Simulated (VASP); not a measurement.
Si16N (a cell with a defect): single point with PBE

The system is Si16N (a cell with a defect).

```
Si N
1.0
     0.00000    5.43000    5.43000
     5.43000    0.00000    5.43000
     5.43000    5.43000    0.00000
Si N
16 1
Direct
  0.98826 0.97929 0.04081
  0.11285 0.12627 0.14237
  0.96797 0.02641 0.51495
  0.10347 0.10260 0.66751
  0.98233 0.50005 0.00842
  0.14901 0.60825 0.10234
  0.09992 0.44291 0.46212
  0.07252 0.65582 0.63798
  0.48713 0.01023 0.01293
  0.61437 0.12518 0.14466
  0.47092 0.02868 0.51880
  0.59251 0.16123 0.63890
  0.51586 0.49912 0.00060
  0.60824 0.63475 0.14538
  0.47225 0.53682 0.51875
  0.62633 0.66095 0.63588
  0.89221 0.64882 0.55246
```

```yaml
Program: VASP 6.6.1
Task: single point
Functional: PBE
Potentials_or_basis: VASP PAW PBE potentials, release 64 (Si, N)
Cutoff: 520 eV
k_mesh: 2 × 2 × 2
Occupations: gaussian, width 0.02 eV
Spin: collinear spin, ferromagnetic start
Starting_moments: "[0.0, 0.0, 0.0, 0.0, 0.0, 0.0, 0.0, 0.0, 0.0, 0.0, 0.0, 0.0, 0.0, 0.0, 0.0, 0.0, 1.0] μB"
Dipole_correction: no
Further_INCAR_settings: LREAL = Auto; ALGO = Normal; EDIFF = 1e-06; NBANDS = 52
```

| Quantity | Value |
| --- | --- |
| Pressure | 3.6 GPa |
| Largest force | 0.036 eV/Å |
| Net moment | 0.25 μB per cell |
| Site moments | Si -0.00, +0.00, +0.01, +0.03, +0.02 (each value once); N +0.01 μB |
| Valence electrons inside the program's atomic spheres | Si 1.69, 1.70, 1.71, 1.74, 1.72, 1.63, 1.64, 1.66 (each value once); N 3.84 |

Forces on the atoms (eV/Å):
```
Si   0.000 -0.005  0.007
Si   0.002  0.004 -0.002
Si  -0.008  0.001 -0.004
Si   0.002 -0.002  0.014
Si  -0.007  0.003  0.001
Si   0.001  0.002 -0.003
Si  -0.009  0.010 -0.003
Si   0.009 -0.013 -0.002
Si   0.004 -0.004 -0.002
Si  -0.001  0.003  0.002
Si   0.003  0.001 -0.003
Si   0.001  0.004  0.002
Si   0.001 -0.001 -0.005
Si   0.004 -0.001  0.005
Si  -0.008  0.009 -0.003
Si   0.010  0.009  0.026
N   -0.003 -0.019 -0.031
```

Stress tensor (GPa, compression positive):
```
 5.72  0.01 -0.52
 0.01  2.04 -1.15
-0.52 -1.15  3.05
```

Levels at points of the mesh, in eV from the Fermi level:
Spin up:
```
           k point  band 31  band 32  band 33  band 34  band 35  band 36  band 37  band 38  band 39  band 40
(0.00, 0.00, 0.00)    -1.25    -0.80    -0.46    -0.37    -0.29     0.13     0.54     0.66     0.71     0.96
(0.50, 0.00, 0.00)    -1.39    -1.13    -0.85    -0.56    -0.05     0.89     1.17     1.35     1.38     1.53
(0.00, 0.50, 0.00)    -1.26    -1.14    -1.05    -0.84    -0.06     0.89     1.22     1.28     1.40     1.58
(0.00, 0.00, 0.50)    -1.21    -1.06    -1.00    -0.75    -0.26     0.99     1.08     1.26     1.36     1.55
(0.50, 0.50, 0.50)    -1.46    -1.16    -1.04    -0.68     0.32     0.98     1.22     1.29     1.30     1.39
(0.50, 0.50, 0.00)    -1.68    -1.56    -1.53    -0.96     0.46     1.07     1.40     2.04     2.16     2.31
(0.00, 0.50, 0.50)    -1.66    -1.58    -1.58    -0.40    -0.25     0.94     1.24     1.77     2.05     2.14
(0.50, 0.00, 0.50)    -1.71    -1.54    -1.36    -1.09     0.15     1.10     1.42     2.05     2.15     2.32
```
Spin down:
```csv
k point,band 31,band 32,band 33,band 34,band 35,band 36,band 37,band 38
"(0.00, 0.00, 0.00)",-1.24,-0.74,-0.43,-0.34,-0.28,0.15,0.56,0.67
"(0.50, 0.00, 0.00)",-1.38,-1.12,-0.82,-0.54,0.07,0.91,1.18,1.37
"(0.00, 0.50, 0.00)",-1.24,-1.13,-1.04,-0.82,0.05,0.92,1.24,1.29
"(0.00, 0.00, 0.50)",-1.20,-1.04,-0.98,-0.74,-0.17,1.03,1.08,1.28
"(0.50, 0.50, 0.50)",-1.45,-1.14,-1.02,-0.67,0.40,1.00,1.23,1.30
"(0.50, 0.50, 0.00)",-1.67,-1.55,-1.50,-0.95,0.55,1.08,1.42,2.06
"(0.00, 0.50, 0.50)",-1.65,-1.57,-1.57,-0.31,-0.22,0.95,1.26,1.81
"(0.50, 0.00, 0.50)",-1.70,-1.52,-1.33,-1.07,0.26,1.11,1.43,2.06
```

It took 7.5 min on 1 thread of Intel(R) Xeon(R) Platinum 8488C (Sapphire Rapids) (shared host), peak memory 0.71 GiB.

Caveat: the k points lie up to 0.50 Å⁻¹ apart.
